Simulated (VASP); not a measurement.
# Sc (P6_3/mmc) in VASP: a series of runs, part 2 of 2

VASP 6.6.1. The steps go on from the part before.

## 4. Single point, PBE

This run uses another cell than the first one, of 24.63 Å³/atom.

INCAR reads:

```
SYSTEM = Sc
PREC = Accurate ; ENCUT = 520
EDIFF = 1E-6 ; ISMEAR = 0
SIGMA = 0.1 ; LREAL = .FALSE.
LASPH = .TRUE. ; NELM = 100
ALGO = Fast ; ISIF = 2
LWAVE = .FALSE. ; LCHARG = .TRUE.
GGA = PE ; LELF = .TRUE.
LVHAR = .TRUE. ; NBANDS = 18
```

KPOINTS reads:

```
Automatic mesh
0
G
  21 21 12
  0 0 0
```

POSCAR reads:

```
Sc
1.0
    3.3193419504      0.0000000000      0.0000000000
   -1.6596709752      2.8746344529      0.0000000000
    0.0000000000      0.0000000000      5.1622723559
Sc
2
Direct
    0.3333333333      0.6666666667      0.2500000000
    0.6666666667      0.3333333333      0.7500000000
```

Potentials or basis: VASP PAW PBE potentials, release 64 (Sc_sv).

On the command line:

```
$ cat potpaw_PBE.64/Sc_sv/POTCAR > POTCAR
$ mpirun -np 1 vasp_std > vasp.out
```

OUTCAR:

```text
SYSTEM = Sc
   PREC = Accurate
   ENCUT = 520
   EDIFF = 1E-6
   ISMEAR = 0
   LREAL = .FALSE.
   LASPH = .TRUE.
   NELM = 100
   ISIF = 2
   GGA = PE

 ion  position               nearest neighbor table
   1  0.333  0.667  0.250-   2 3.21   2 3.21   2 3.21   2 3.21   2 3.21   2 3.21
   2  0.667  0.333  0.750-   1 3.21   1 3.21   1 3.21   1 3.21   1 3.21   1 3.21

  LATTYP: Found a hexagonal cell.
 ALAT       =     3.3193419504
 C/A-ratio  =     1.5552095665

  Lattice vectors:

[... 696 lines left out ...]

  FORCE on cell =-STRESS in cart. coord.  units (eV):
  Direction    XX          YY          ZZ          XY          YZ          ZX
  --------------------------------------------------------------------------------------
  -------------------------------------------------------------------------------------
  Total        0.0211625      0.0211625      0.0204336      0.0000000      0.0000000     -0.0000000
  in kB        0.6883374      0.6883374      0.6646301      0.0000000      0.0000000     -0.0000000
  external PRESSURE =       0.6804350 kB  Pullay stress =       0.0000000 kB

 VOLUME and BASIS-vectors are now :
 -----------------------------------------------------------------------------
  energy-cutoff  :      520.00
  volume of cell :       49.26
      direct lattice vectors                 reciprocal lattice vectors
     3.319341950  0.000000000  0.000000000     0.301264532  0.173935159  0.000000000
    -1.659670975  2.874634453  0.000000000     0.000000000  0.347870318  0.000000000
     0.000000000  0.000000000  5.162272356     0.000000000  0.000000000  0.193713142

 POSITION                                       TOTAL-FORCE (eV/Angst)
 -----------------------------------------------------------------------------------
     -0.00000      1.91642      1.29057        -0.000000     -0.000000      0.000000
      1.65967      0.95821      3.87170         0.000000      0.000000      0.000000
 -----------------------------------------------------------------------------------
    total drift:                               -0.000000      0.000000     -0.000000

  FREE ENERGIE OF THE ION-ELECTRON SYSTEM (eV)
  ---------------------------------------------------
  free  energy   TOTEN  =       -12.5082920382 eV

  energy  without entropy=      -12.4873619806  energy(sigma->0) =      -12.49782701
```

OSZICAR:

```text
N       E                     dE             d eps       ncg     rms          rms(c)
DAV:   1     0.356292090135E+03    0.35629E+03   -0.10963E+04 12120   0.129E+03
DAV:   2     0.628342429151E+01   -0.35001E+03   -0.34289E+03 14792   0.538E+02
DAV:   3    -0.134857720488E+02   -0.19769E+02   -0.18968E+02 19918   0.154E+02
DAV:   4    -0.138909751129E+02   -0.40520E+00   -0.40332E+00 18248   0.202E+01
DAV:   5    -0.138960436737E+02   -0.50686E-02   -0.50661E-02 20750   0.242E+00    0.761E+00
RMM:   6    -0.125934970792E+02    0.13025E+01   -0.18252E+00 12552   0.174E+01    0.261E+00
RMM:   7    -0.125272420539E+02    0.66255E-01   -0.33930E+00 15977   0.136E+01    0.143E+00
RMM:   8    -0.124994749344E+02    0.27767E-01   -0.19745E-01 13233   0.523E+00    0.535E-01
RMM:   9    -0.125063999953E+02   -0.69251E-02   -0.11396E-01 17400   0.199E+00    0.131E-01
RMM:  10    -0.125077664844E+02   -0.13665E-02   -0.19644E-02 18001   0.783E-01    0.562E-02
RMM:  11    -0.125081223606E+02   -0.35588E-03   -0.46475E-03 18995   0.432E-01    0.274E-02
RMM:  12    -0.125082468878E+02   -0.12453E-03   -0.12875E-03 19830   0.174E-01    0.516E-03
RMM:  13    -0.125082898044E+02   -0.42917E-04   -0.35359E-04 18102   0.825E-02    0.911E-03
RMM:  14    -0.125082890570E+02    0.74744E-06   -0.68328E-05 15709   0.441E-02    0.316E-03
RMM:  15    -0.125082914664E+02   -0.24094E-05   -0.22267E-05 15121   0.256E-02    0.137E-03
RMM:  16    -0.125082920382E+02   -0.57180E-06   -0.57841E-06 14148   0.157E-02
   1 F= -.12508292E+02 E0= -.12497827E+02  d E =-.209301E-01
```

stdout:

```text
POSCAR found type information on POSCAR Sc
 POSCAR found :  1 types and       2 ions
 scaLAPACK will be used
 LDA part: xc-table for (Slater+PW92), standard interpolation
 POSCAR, INCAR and KPOINTS ok, starting setup
 FFT: planning ... GRIDC
 FFT: planning ... GRID_SOFT
 FFT: planning ... GRID
 WAVECAR not read
 entering main loop
```

Run time: 5.2 min. Hardware: 1 thread of AMD EPYC 7R13 (Zen 3), shared host; peak memory 0.33 GiB.

Results:

| Item | Value |
| --- | --- |
| Free energy | -12.5083 eV |
| Pressure | 0.1 GPa |
| Band gap on the k mesh | zero (bands 11 and 12 overlap by 1.49 eV) |

## 5. Relaxation of cell and atoms, PBE

INCAR reads:

```
SYSTEM = Sc
  ALGO = Fast
  EDIFF = 1E-6
  EDIFFG = -0.01
  ENCUT = 600
  GGA = PE
  IBRION = 2
  ISIF = 3
  ISMEAR = 0
  LASPH = .True.
  LCHARG = .False.
  LREAL = .False.
  LWAVE = .False.
  NELM = 60
  NSW = 100
  PREC = Accurate
  SIGMA = 0.1
```

KPOINTS reads:

```
k-points
0
Gamma
  21 21 12
  0 0 0
```

POSCAR reads:

```
Sc
1.0
    3.3269538122      0.0000000000      0.0000000000
   -1.6634769061      2.8812265186      0.0000000000
    0.0000000000      0.0000000000      5.1252486003
Sc
2
Direct
    0.3333333333      0.6666666667      0.2500000000
    0.6666666667      0.3333333333      0.7500000000
```

On the command line:

```
$ cat potpaw_PBE.64/Sc_sv/POTCAR > POTCAR
$ mpirun -np 1 vasp_std > vasp.out
```

It took 12 min on 1 thread of AMD EPYC 7R13 (Zen 3), shared host; peak memory 0.37 GiB.

It converged, with:

* Free energy: -12.5087 eV
* Relaxed volume: 24.67 Å³/atom
* Relaxed cell: a = 3.321 Å, b = 3.321 Å, c = 5.165 Å, α = 90.00°, β = 90.00°, γ = 120.00°
* Space group after relaxing (to 0.1 Å): P6_3/mmc (No. 194)
* Energy gained by relaxing: 0.4 meV/atom
* Ionic steps: 5
* Pressure after relaxing: 0.0 GPa
* Band gap on the k mesh: zero (bands 11 and 12 overlap by 1.48 eV)

The path:
| step | energy change (eV) | largest force (eV/Å) | pressure (GPa) | volume (Å³) |
| --- | --- | --- | --- | --- |
| 1 | 0.0000 | 0.0000 | 0.21 | 49.13 |
| 2 | -0.0007 | 0.0000 | -0.03 | 49.36 |
| 3 | -0.0008 | 0.0000 | -0.12 | 49.44 |
| 4 | -0.0008 | 0.0000 | -0.13 | 49.45 |
| 5 | -0.0008 | 0.0000 | 0.03 | 49.33 |

Final structure:
```xyz
2
Lattice="3.3208 0.0000 0.0000 -1.6604 2.8759 0.0000 0.0000 0.0000 5.1653" Properties=species:S:1:pos:R:3 pbc="T T T"
Sc    0.0000    1.9173    1.2913
Sc    1.6604    0.9586    3.8740
```

Levels at points of the mesh, in eV from the Fermi level:
```tsv
k point	band 9	band 10	band 11	band 12	band 13	band 14
(0.00, 0.00, 0.00)	-5.13	-1.63	0.62	1.59	1.59	1.86
(0.00, 0.00, 0.50)	-3.58	-3.58	0.98	0.98	1.50	1.50
```

## 6. Summary

| task | cell | k mesh | cutoff (eV) | gap on the mesh (eV) | pressure (GPa) | relaxed volume (Å³/atom) |
| --- | --- | --- | --- | --- | --- | --- |
| single point | a = 3.327, b = 3.327, c = 5.125 Å, angles 90.0, 90.0, 120.0°, 2 atoms | 6 × 6 × 4 | 520 | none | 0.0 | - |
| relaxation of cell and atoms | relaxed from a = 3.313, b = 3.313, c = 5.183 Å, angles 90.0, 90.0, 120.0°, 2 atoms | 6 × 6 × 4 | 600 | none | 0.0 | 24.58 |
| single point | a = 3.319, b = 3.319, c = 5.162 Å, angles 90.0, 90.0, 120.0°, 2 atoms | 21 × 21 × 12 | 520 | none | 0.1 | - |
| relaxation of cell and atoms | relaxed from a = 3.327, b = 3.327, c = 5.125 Å, angles 90.0, 90.0, 120.0°, 2 atoms | 21 × 21 × 12 | 600 | none | 0.0 | 24.67 |

Alike in all rows: level PBE; potentials or basis VASP PAW PBE potentials, release 64 (Sc_sv); no spin polarisation; smearing gaussian 0.1 eV.

Caveats: some runs use coarse meshes.

Absolute energies hang on the potentials; compare differences alone.
